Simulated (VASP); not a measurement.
A run of VASP 6.6.1 is set up as follows.

INCAR

```
SYSTEM = Al16N15
PREC = Accurate
ENCUT = 520
EDIFF = 1E-6
ISMEAR = -1
SIGMA = 0.01
LREAL = Auto
LASPH = .TRUE.
NELM = 120
ALGO = Normal
ISIF = 2
LWAVE = .FALSE.
LCHARG = .TRUE.
GGA = PE
LELF = .TRUE.
LVHAR = .TRUE.
NELECT = 120.0
NBANDS = 82
GGA_COMPAT = .FALSE.
```

File KPOINTS:

```
regular mesh
0
G
  1 1 1
  0 0 0
```

The input POSCAR:

```
Al16N15
1.0
    6.2604124020      0.0000000589      0.0000000000
   -3.1302062520      5.4216761488      0.0000000000
    0.0000000000      0.0000000000     10.0361163400
Al N
16 15
Direct
    0.3353623472      0.1652115156      0.2454522929
    0.1675846536      0.3330506574      0.5000645969
    0.3320896637      0.1685579439      0.7480480310
    0.1675628395      0.3330080484      0.9945489676
    0.3353666660      0.6686016856      0.2454650805
    0.1743337621      0.8364490371      0.5044409313
    0.3320684098      0.6620033674      0.7480397034
    0.1772953454      0.8378684676      0.9940385500
    0.8320059317      0.1652411417      0.2454817035
    0.6641805637      0.3262795457      0.5044536617
    0.8386514024      0.1685740993      0.7480372538
    0.6626851851      0.3232848185      0.9940294046
    0.8342482123      0.6663662506      0.1934274426
    0.6641657685      0.8364426244      0.5044418650
    0.8342260691      0.6663607852      0.7524695828
    0.6626685570      0.8378967675      0.9940478459
    0.3334690928      0.1671927662      0.4476414306
    0.1675572132      0.3330015123      0.1991604353
    0.3333339375      0.1672250183      0.9408930494
    0.1676220209      0.3330275309      0.6925768335
    0.3334116837      0.6647989425      0.4476539245
    0.1730346279      0.8357464266      0.1886495705
    0.3333258598      0.6644967503      0.9408977307
    0.1656741901      0.8320680421      0.6988137016
    0.8358324206      0.1671814246      0.4476405431
    0.6648376446      0.3275631487      0.1886580546
    0.8360697327      0.1672641249      0.9408950890
    0.6685484408      0.3349263425      0.6988191755
    0.6648492387      0.8357684093      0.1886773590
    0.8342079042      0.6663561640      0.9603218187
    0.6685188151      0.8320951999      0.6988144497
```

Potentials or basis: VASP PAW PBE potentials, release 64 (Al, N).

Launch:

```console
$ cat potpaw_PBE.64/Al/POTCAR potpaw_PBE.64/N/POTCAR > POTCAR
$ mpirun -np 1 vasp_gam > vasp.out
```

Problem. Predict the largest force.

Solution. 0.024 eV/Å.

Forces in eV/Å, atoms in the order of the input:
```
Al   0.006 -0.001  0.010
Al   0.000 -0.002  0.002
Al   0.014 -0.011  0.001
Al   0.003 -0.001  0.001
Al  -0.001  0.006  0.010
Al   0.002  0.002  0.003
Al  -0.003  0.015  0.002
Al   0.015  0.005  0.000
Al  -0.007 -0.002  0.008
Al   0.003 -0.003  0.002
Al  -0.014 -0.009  0.002
Al   0.004 -0.016  0.002
Al  -0.001 -0.002  0.009
Al  -0.001  0.001  0.003
Al   0.003  0.000  0.000
Al  -0.012  0.010  0.001
N   -0.012  0.005 -0.019
N    0.002  0.002  0.001
N   -0.001  0.001 -0.002
N   -0.003  0.001 -0.010
N    0.002 -0.013 -0.020
N    0.003  0.001 -0.002
N   -0.004  0.005 -0.002
N    0.005  0.005  0.011
N    0.011  0.006 -0.017
N    0.001 -0.002 -0.002
N   -0.005 -0.001 -0.002
N   -0.001 -0.007  0.010
N   -0.003  0.001 -0.003
N    0.001  0.001 -0.011
N   -0.006  0.005  0.010
```

Caveat: the k points lie up to 1.16 Å⁻¹ apart, too coarse for converged energies, forces and pressures; the cell carries a net charge on a neutralising background, which shifts energy and pressure.

The PBE single point behind this (31 atoms in its input) took 61 s of wall time on one MPI rank of Intel Xeon 8481C. The host was shared, so the time is rough.
